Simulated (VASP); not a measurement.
# KAsH2O4: electric field gradients with r2SCAN

KAsH2O4:

```xyz
16
Lattice="-3.8410 3.8410 3.6711 3.8410 -3.8410 3.6711 3.8410 3.8410 -3.6711" Properties=species:S:1:pos:R:3 pbc="T T T"
K     0.0000    0.0000    3.6711
K     3.8410    0.0000    1.8355
H     1.9205    2.6419    2.7533
H     1.9205    1.1992   -0.9178
H     1.1992    5.7616    0.9178
H     2.6419   -1.9205    4.5888
As    0.0000    0.0000    0.0000
As    0.0000    3.8410    1.8355
O     3.1333    2.6186    2.6785
O     4.5488   -2.6186    2.6785
O     1.2225   -0.7078    0.9925
O     3.1333    1.2225   -0.8430
O     6.4596    0.7078    0.9925
O     0.7078    2.6186    2.8281
O     1.2225    4.5488    0.8430
O     2.6186   -0.7078    4.5141
```

- Program: VASP 6.6.1
- Task: electric field gradients
- Functional: r2SCAN
- Potentials or basis: VASP PAW PBE potentials, release 64 (K_sv, H, As, O)
- Cutoff: 520 eV
- k mesh: 5 × 5 × 5
- Occupations: fermi-dirac, width 0.02 eV
- Spin: no spin polarisation
- Dipole correction: no
- Further INCAR settings: LREAL = Auto; ALGO = Normal; EDIFF = 1e-08; NBANDS = 54

```
Pressure                                : -4.1 GPa
Largest force                           : 0.663 eV/Å
Band gap on the k mesh                  : 4.70 eV (least direct gap 4.73 eV)
Largest electric field gradient by atom : K -2.9; H +3.6; As +9.3; O +134.7 V/Å²
```

Forces in eV/Å, atoms in the order of the input:
```
K    0.000  0.000  0.000
K    0.000  0.000  0.000
H    0.000  0.054  0.000
H    0.000 -0.054  0.000
H   -0.054  0.000  0.000
H    0.054  0.000  0.000
As   0.000  0.000  0.000
As   0.000  0.000  0.000
O    0.160  0.497  0.408
O   -0.160 -0.497  0.408
O   -0.497  0.160 -0.408
O    0.160 -0.497 -0.408
O    0.497 -0.160 -0.408
O   -0.160  0.497 -0.408
O   -0.497 -0.160  0.408
O    0.497  0.160  0.408
```

Stress tensor (GPa, compression positive):
```
-4.13  0.00  0.00
 0.00 -4.13  0.00
 0.00  0.00 -4.00
```

Levels at points of the mesh, in eV from the valence-band top:
```
           k point  band 37  band 38  band 39  band 40  band 41  band 42  band 43  band 44
(0.00, 0.00, 0.00)    -0.26    -0.10    -0.10    -0.04     4.70     6.87     8.72     8.72
```

Electric field gradients, principal values (V/Å²):
```tsv
atom	least	middle	greatest (by size)
1 K	1.472	1.472	-2.945
2 K	1.472	1.472	-2.945
3 H	-1.404	-2.193	3.597
4 H	-1.404	-2.193	3.597
5 H	-1.404	-2.193	3.597
6 H	-1.404	-2.193	3.597
7 As	-4.627	-4.627	9.254
8 As	-4.627	-4.627	9.254
9 O	-34.539	-100.151	134.691
10 O	-34.539	-100.154	134.693
11 O	-34.542	-100.151	134.693
12 O	-34.542	-100.151	134.693
13 O	-34.539	-100.154	134.693
14 O	-34.539	-100.154	134.693
15 O	-34.539	-100.154	134.693
16 O	-34.539	-100.151	134.691
```

Wall time 13 min on 1 thread of AMD EPYC 9R45 96-Core Processor (Zen 5) (shared host), peak memory 0.42 GiB.

Caveat: the cell stands under tension; without QUAD_EFG the Cq values of the log hold for a quadrupole moment of 1 mb, not for the nuclei; the PAW data sets were made with another functional, which shifts forces and pressure a little. A k mesh can miss the band edges.
